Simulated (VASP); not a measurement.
# Fe (Fm-3m) in VASP: single point with PBEsol

Aim: the single point of Fe with PBEsol.

Everything below comes from runs of VASP 6.6.1. Logs are shortened: lines on timing, memory, paths and dates and some standing lists are left out, and cuts for length are marked.

## (1) The cell of the first run

The structure is cubic, space group Fm-3m (No. 225). Conventional cell: a = 4.516 Å, b = 4.516 Å, c = 4.516 Å, α = 90.00°, β = 90.00°, γ = 90.00°. Fe (site symmetry m-3m) has 12 Fe at 3.19 Å within 4.2 Å.

This isn't the form of Fe at room conditions, which is bcc.

## (2) Single point, PBEsol, collinear spin, ferromagnetic start

INCAR reads:

```
PREC = Accurate
ENCUT = 520
EDIFF = 1E-6
ISMEAR = 0
SIGMA = 0.1
LREAL = F
LASPH = T
NELM = 150
ALGO = Normal
ISIF = 2
LWAVE = F
LCHARG = T
ISPIN = 2
MAGMOM = 4
LORBIT = 11
LMAXMIX = 4
GGA = PS
LELF = T
LVHAR = T
NBANDS = 14
```

KPOINTS reads:

```
Automatic mesh
0
Gamma
  8 8 8
```

POSCAR reads:

```
Fe
1.0
    0.0000000000      2.2582286488      2.2582286488
    2.2582286488      0.0000000000      2.2582286488
    2.2582286488      2.2582286488      0.0000000000
Fe
1
Direct
    0.0000000000      0.0000000000      0.0000000000
```

Potentials or basis: VASP PAW PBE potentials, release 64 (Fe).

Run with:

```console
$ cat potpaw_PBE.64/Fe/POTCAR > POTCAR
$ mpirun -np 1 vasp_std > vasp.out
```

OUTCAR:

```text
PREC = Accurate
   ENCUT = 520
   EDIFF = 1E-6
   ISMEAR = 0
   LREAL = F
   LASPH = T
   NELM = 150
   ISIF = 2
   ISPIN = 2
   LORBIT = 11
   GGA = PS

 ion  position               nearest neighbor table
   1  0.000  0.000  0.000-

  LATTYP: Found a face centered cubic cell.
 ALAT       =     4.5164572976

  Lattice vectors:

 A1 = (   0.0000000000,   2.2582286488,   2.2582286488)
 A2 = (   2.2582286488,   0.0000000000,   2.2582286488)
 A3 = (   2.2582286488,   2.2582286488,   0.0000000000)

Analysis of symmetry for initial positions (statically):
=====================================================================
 Subroutine PRICEL returns:
 Original cell was already a primitive cell.

 Routine SETGRP: Setting up the symmetry group for a
 face centered cubic supercell.

 Subroutine GETGRP returns: Found 48 space group operations
 (whereof 48 operations were pure point group operations)
 out of a pool of 48 trial point group operations.

The static configuration has the point symmetry O_h .

Analysis of symmetry for dynamics (positions and initial velocities):
=====================================================================
 Subroutine PRICEL returns:
 Original cell was already a primitive cell.

 Routine SETGRP: Setting up the symmetry group for a
 face centered cubic supercell.

 Subroutine GETGRP returns: Found 48 space group operations
 (whereof 48 operations were pure point group operations)
 out of a pool of 48 trial point group operations.

The dynamic configuration has the point symmetry O_h .

Analysis of structural, dynamic, and magnetic symmetry:
=====================================================================
 Subroutine PRICEL returns:
 Original cell was already a primitive cell.

 Routine SETGRP: Setting up the symmetry group for a
 face centered cubic supercell.

 Subroutine GETGRP returns: Found 48 space group operations
 (whereof 48 operations were pure point group operations)
 out of a pool of 48 trial point group operations.

The overall configuration has the point symmetry O_h .

 Subroutine INISYM returns: Found 48 space group operations
 (whereof 48 operations are pure point group operations),
 and found     1 'primitive' translations

----------------------------------------------------------------------------------------

                                     Primitive cell

  volume of cell :      23.0321

  direct lattice vectors                    reciprocal lattice vectors
     0.000000000  2.258228649  2.258228649    -0.221412478  0.221412478  0.221412478
     2.258228649  0.000000000  2.258228649     0.221412478 -0.221412478  0.221412478
     2.258228649  2.258228649  0.000000000     0.221412478  0.221412478 -0.221412478

  length of vectors
     3.193617582  3.193617582  3.193617582     0.383497661  0.383497661  0.383497661

  position of ions in fractional coordinates (direct lattice)
     0.000000000  0.000000000  0.000000000

  ion indices of the primitive-cell ions
   primitive index   ion index
                 1           1

----------------------------------------------------------------------------------------

 KPOINTS: Automatic mesh

Automatic generation of k-mesh.
 Grid dimensions read from file:
 generate k-points for:    8    8    8

 Generating k-lattice:

  Cartesian coordinates                     Fractional coordinates (reciprocal lattice)
    -0.027676560  0.027676560  0.027676560     0.125000000  0.000000000  0.000000000
     0.027676560 -0.027676560  0.027676560     0.000000000  0.125000000  0.000000000
     0.027676560  0.027676560 -0.027676560     0.000000000  0.000000000  0.125000000

  Length of vectors
     0.047937208  0.047937208  0.047937208

  Shift w.r.t. Gamma in fractional coordinates (k-lattice)
     0.000000000  0.000000000  0.000000000

 Subroutine IBZKPT returns following result:
 ===========================================

 Found     29 irreducible k-points:

 Following reciprocal coordinates:
            Coordinates               Weight
  0.000000  0.000000  0.000000      1.000000
  0.125000  0.000000  0.000000      8.000000
  0.250000  0.000000  0.000000      8.000000
  0.375000  0.000000  0.000000      8.000000
  0.500000  0.000000  0.000000      4.000000
  0.125000  0.125000  0.000000      6.000000
[... 16 lines left out ...]
  0.500000  0.250000  0.125000     48.000000
 -0.375000  0.250000  0.125000     24.000000
 [... further k-points ...]
   k-points           NKPTS =     29   k-points in BZ     NKDIM =     29   number of bands    NBANDS=     14
   number of dos      NEDOS =    301   number of ions     NIONS =      1
   total plane-waves  NPLWV =  13824
   dimension x,y,z NGX =    24 NGY =   24 NGZ =   24
   dimension x,y,z NGXF=    48 NGYF=   48 NGZF=   48
   ions per type =               1
   NGX,Y,Z   is equivalent  to a cutoff of  12.49, 12.49, 12.49 a.u.
   NGXF,Y,Z  is equivalent  to a cutoff of  24.99, 24.99, 24.99 a.u.
 SYSTEM =  unknown system
   PREC   = accura    normal or accurate (medium, high low for compatibility)
   ISTART =      0    job   : 0-new  1-cont  2-samecut
   ICHARG =      2    charge: 1-file 2-atom 10-const
   ISPIN  =      2    spin polarized calculation?
   LNONCOLLINEAR =      F non collinear calculations
   LSORBIT =      F    spin-orbit coupling
   LASPH  =      T    aspherical Exc in radial PAW
   ENCUT  =  520.0 eV  38.22 Ry    6.18 a.u.   5.94  5.94  5.94*2*pi/ulx,y,z
   NELM   =    150;   NELMIN=  2; NELMDL= -5     # of ELM steps
   EDIFF  = 0.1E-05   stopping-criterion for ELM
   LREAL  =      F    real-space projection
   EDIFFG = 0.1E-04   stopping-criterion for IOM
   NSW    =      0    number of steps for IOM
   IBRION =     -1    ionic relax: 0-MD 1-quasi-New 2-CG
   NFREE  =      0    steps in history (QN), initial steepest desc. (CG)
   ISIF   =      2    stress and relaxation
   ISYM   =      2    0-nonsym 1-usesym 2-fastsym
   POTIM  = 0.5000    time-step for ionic-motion
   TEBEG  =    0.0;   TEEND  =   0.0 temperature during run
   PSTRESS=    0.0 pullay stress
   NELECT =       8.0000    total number of electrons
   NUPDOWN=      -1.0000    fix difference up-down
   EMIN   =  10.00;   EMAX   =-10.00  energy-range for DOS
   EFERMI =   0.00;   METHOD = LEGACY
   ISMEAR =     0;   SIGMA  =   0.10  broadening in eV -4-tet -1-fermi 0-gaus
   EFERMI_NEDOS =   21; number of points for ismear=-14 and -15
   IALGO  =     38    algorithm
   IMIX   =      4    mixing-type and parameters
     AMIX     =   0.40;   BMIX     =  1.00
     AMIX_MAG =   1.60;   BMIX_MAG =  1.00
  volume/ion in A,a.u.               =      23.03       155.43
  Fermi-wavevector in a.u.,A,eV,Ry     =   1.150783  2.174665 18.018228  1.324302
  Thomas-Fermi vector in A             =   2.287445
   LORBIT       =     11    0 simple, 1 ext, 2 COOP (PROOUT), +10 PAW based schemes
   GGA     = PS    functional components
   LHFCALC =     F    Hartree Fock is set to
   AEXX    =    0.0000 exact exchange contribution
   IVDW    =     0    specifies the selected vdW correction
   LEPSILON=     F    determine dielectric tensor
   LRPA    =     F    only Hartree local field effects (RPA)
 spin polarized calculation
 Gauss-broadening in eV      SIGMA  =   0.10
  energy-cutoff  :      520.00
  volume of cell :       23.03
 maximum number of plane-waves:       636
   NGX = 11   NGY = 11   NGZ = 11

 number of electron       7.9999997 magnetization       3.1704154

 Free energy of the ion-electron system (eV)
  ---------------------------------------------------
  ext. energy  EPLUGINS =         0.00000000
  ---------------------------------------------------
  free energy    TOTEN  =        -6.88520921 eV

  energy without entropy =       -6.87468890  energy(sigma->0) =       -6.87994906

 E-fermi :   1.3097     XC(G=0):  -9.7667

 val. band max:        1.3078916402   @ k =   0.1250   0.0000   0.0000
 cond. band min:       1.3775023065   @ k =  -0.3750   0.1250   0.0000
 fundamental gap:      0.0696106662
 Fermi energy:         1.3096894925

 spin component 1

 k-point     1 :       0.0000    0.0000    0.0000
  band No.  band energies     occupation
      1      -4.5200      1.00000
      2      -1.4751      1.00000
      3      -1.4751      1.00000
      4      -1.4751      1.00000
      5      -1.2643      1.00000
      6      -1.2643      1.00000
      7      17.2761      0.00000
      8      17.2761      0.00000
      9      17.2761      0.00000
     10      17.4637      0.00000
     11      19.6214      0.00000
     12      19.6214      0.00000
     13      19.6214      0.00000
     14      22.5153      0.00000
[... 375 lines left out ...]
 k-point    24 :      -0.3750    0.2500    0.1250
  band No.  band energies     occupation
      1      -1.9641      1.00000
      2      -1.7956      1.00000
      3      -1.3785      1.00000
      4      -1.3637      1.00000
      5      -0.8695      1.00000
      6       2.7282      0.00000
      7       3.2547      0.00000
      8      10.1549      0.00000
      9      10.6991      0.00000
     10      16.8389      0.00000
     11      19.2390      0.00000
     12      24.6532      0.00000
     13      24.9428      0.00000
     14      24.9829      0.00000

 [... further k-points ...]

 spin component 2

 k-point     1 :       0.0000    0.0000    0.0000
  band No.  band energies     occupation
      1      -4.2670      1.00000
      2       1.3971      0.10831
      3       1.3971      0.10812
      4       1.3971      0.10811
      5       2.1387      0.00000
      6       2.1388      0.00000
      7      17.0674      0.00000
      8      18.0022      0.00000
      9      18.0022      0.00000
     10      18.0022      0.00000
     11      20.1583      0.00000
     12      20.1583      0.00000
     13      20.1583      0.00000
     14      22.2337      0.00000
[... 375 lines left out ...]
 k-point    24 :      -0.3750    0.2500    0.1250
  band No.  band energies     occupation
      1       0.1184      1.00000
      2       0.7946      1.00000
      3       1.2010      0.93779
      4       1.7970      0.00000
      5       2.3397      0.00000
      6       3.8206      0.00000
      7       4.6969      0.00000
      8      10.8947      0.00000
      9      11.2691      0.00000
     10      17.1412      0.00000
     11      19.7149      0.00000
     12      24.8026      0.00000
     13      25.3893      0.00000
     14      25.6189      0.00000

 [... further k-points ...]

------------------------ aborting loop because EDIFF is reached ----------------------------------------

  FORCE on cell =-STRESS in cart. coord.  units (eV):
  Direction    XX          YY          ZZ          XY          YZ          ZX
  --------------------------------------------------------------------------------------
  -------------------------------------------------------------------------------------
  Total       -3.7398286     -3.7398286     -3.7398286      0.0000000      0.0000000      0.0000000
  in kB     -260.1528283   -260.1528283   -260.1528283      0.0000000      0.0000000      0.0000000
  external PRESSURE =    -260.1528283 kB  Pullay stress =       0.0000000 kB

 VOLUME and BASIS-vectors are now :
 -----------------------------------------------------------------------------
  energy-cutoff  :      520.00
  volume of cell :       23.03
      direct lattice vectors                 reciprocal lattice vectors
     0.000000000  2.258228649  2.258228649    -0.221412478  0.221412478  0.221412478
     2.258228649  0.000000000  2.258228649     0.221412478 -0.221412478  0.221412478
     2.258228649  2.258228649  0.000000000     0.221412478  0.221412478 -0.221412478

 POSITION                                       TOTAL-FORCE (eV/Angst)
 -----------------------------------------------------------------------------------
      0.00000      0.00000      0.00000         0.000000      0.000000      0.000000
 -----------------------------------------------------------------------------------
    total drift:                               -0.000000      0.000000     -0.000000

  FREE ENERGIE OF THE ION-ELECTRON SYSTEM (eV)
  ---------------------------------------------------
  free  energy   TOTEN  =        -6.8852092137 eV

  energy  without entropy=       -6.8746889045  energy(sigma->0) =       -6.87994906

 total charge

# of ion       s       p       d       tot
------------------------------------------
    1        0.328   0.186   5.965   6.479

 magnetization (x)

# of ion       s       p       d       tot
------------------------------------------
    1        0.006  -0.023   3.232   3.215
```

Run time: 35 s. Hardware: 1 thread of Intel Xeon 8259CL, shared host; peak memory 0.15 GiB.

Results:

* Free energy: -6.8852 eV
* Pressure: -26.0 GPa
* Net moment: 3.17 μB per cell
* Site moments: Fe +3.21 μB
* Valence electrons inside the program's atomic spheres: Fe 6.48

Levels at points of the mesh, in eV from the Fermi level:
Spin up:
| k point | band 4 | band 5 | band 6 | band 7 | band 8 | band 9 |
| --- | --- | --- | --- | --- | --- | --- |
| (0.00, 0.00, 0.00) | -2.78 | -2.57 | -2.57 | 15.97 | 15.97 | 15.97 |
| (0.50, 0.00, 0.00) | -2.18 | -2.18 | -0.09 | 1.44 | 13.68 | 13.68 |
| (0.50, 0.50, 0.00) | -2.05 | -2.05 | 1.36 | 3.68 | 8.46 | 8.46 |
Spin down:
```tsv
k point	band 1	band 2	band 3	band 4	band 5	band 6
(0.00, 0.00, 0.00)	-5.58	0.09	0.09	0.09	0.83	0.83
(0.50, 0.00, 0.00)	-1.84	-0.01	0.16	0.16	1.10	1.10
(0.50, 0.50, 0.00)	-1.25	-0.88	1.10	1.10	1.19	1.50
```

Caveat: the cell stands under tension; the PAW data sets were made with another functional, which shifts forces and pressure a little.
